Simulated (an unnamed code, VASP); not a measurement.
## Two plane-wave programs on ScGaS

```
Sc Ga S
1.0
     3.70010    0.00000    0.00000
     0.00000    3.70010    0.00000
     0.00000    0.00000    8.00276
Sc Ga S
2 2 2
Direct
  0.50000 0.00000 0.68843
  0.00000 0.50000 0.31157
  0.00000 0.00000 0.00000
  0.50000 0.50000 0.00000
  0.50000 0.00000 0.35896
  0.00000 0.50000 0.64104
```

Change from the starting cell: species swapped into the PrTiGe type (P4/nmm, No. 129).

Alike in both runs: task relaxation of cell and atoms; functional PBE; k mesh 6 × 6 × 2; occupations gaussian, width 0.1 eV; no spin polarisation.

|  | VASP | unnamed code |
| --- | --- | --- |
| version | VASP 6.6.1 | unnamed code |
| potentials or method | VASP PAW PBE potentials, release 64 (Sc_sv, Ga_d, S) | scalar-relativistic, plane waves, PAW |
| plane-wave cutoff (eV) | 600 | 420 |
| valence electrons in the cell | 60 | 60 |

```csv
,VASP,unnamed code,unnamed code less VASP
"gap on the k mesh at the Fermi level, each at its own relaxed structure (eV)",none,none,-
relaxed volume (Å³/atom),18.27,18.15,-0.115
relaxed length of the cell vector where the two differ most in proportion (Å),7.879,7.855,-0.0231
```

A gap of «none» marks a metal or a gap that the smearing closes.

The k mesh is coarse, so the values compare programs but aren't converged.

How long it took:

- unnamed code: 65 s of wall time on 1 thread of an Intel Xeon at 2.5 GHz (Skylake/Cascade Lake), started by `dft run input.yaml --threads 1 --pin off --max-ram 2560MiB --backend cpu --events-out ev --progress --plain --runs-dir out`.

Each time is that of a single run on a shared host, so it is rough. The unnamed code's time covers its whole relaxation, of 6 steps. The unnamed code was a development build. These times show the scale of the cost.
